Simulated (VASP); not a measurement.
## TaN: relaxation of shape and atoms at fixed volume with PBE

The system is TaN.

```
Ta N
1.0
     3.01554    0.00000    0.00000
    -1.50777    2.61153    0.00000
     0.00000    0.00000    6.08871
Ta N
2 2
Direct
  0.00000 0.00000 0.00000
  0.00000 0.00000 0.50000
  0.33333 0.66667 0.25000
  0.66667 0.33333 0.75000
```

| Item | Value |
| --- | --- |
| Program | VASP 6.6.1 |
| Task | relaxation of shape and atoms at fixed volume |
| Functional | PBE |
| Potentials or basis | VASP PAW PBE potentials, release 64 (Ta_pv, N) |
| Cutoff | 600 eV |
| k mesh | 18 × 18 × 8 |
| Occupations | gaussian, width 0.1 eV |
| Spin | no spin polarisation |
| Dipole correction | no |
| Further INCAR settings | ALGO = Normal; EDIFF = 1e-06; IBRION = 2; EDIFFG = -0.01; NSW = 50; ISIF = 4 |

- Energy gained by relaxing: 0.1 meV/atom
- Ionic steps: 3
- Pressure after relaxing: -24.9 GPa
- Band gap on the k mesh: zero (bands 16 and 17 overlap by 0.84 eV)

The path:
```tsv
step	energy change (eV)	largest force (eV/Å)	pressure (GPa)	volume (Å³)
1	0.0000	0.0000	-24.95	47.95
2	-0.0001	0.0000	-24.84	47.95
3	-0.0003	0.0000	-24.89	47.95
```

Final structure:
```yaml
crystal:
  lattice:
    - [3.01800, 0.00000, 0.00000]
    - [-1.50900, 2.61367, 0.00000]
    - [0.00000, 0.00000, 6.07876]
  atoms:
    - { symbol: Ta, position: [0.00000, 0.00000, 0.00000] }
    - { symbol: Ta, position: [0.00000, 0.00000, 0.50000] }
    - { symbol: N, position: [0.33333, 0.66667, 0.25000] }
    - { symbol: N, position: [0.66667, 0.33333, 0.75000] }
```

Levels at points of the mesh, in eV from the Fermi level:
```
           k point  band 14  band 15  band 16  band 17  band 18  band 19
(0.00, 0.00, 0.00)    -1.88    -1.88    -0.20    -0.20     0.47     0.47
(0.50, 0.00, 0.00)    -3.29    -2.68    -1.85     2.51     3.25     4.15
(0.00, 0.00, 0.50)    -3.57    -0.56    -0.56     0.85     0.85     0.85
(0.50, 0.00, 0.50)    -4.02    -1.99    -1.99     3.38     3.38     4.13
```

Wall time 6.2 min on 1 thread of Intel Xeon 8259CL (shared host), peak memory 0.33 GiB.

Caveat: spin-orbit coupling is left out, which moves the levels of the heavy elements.
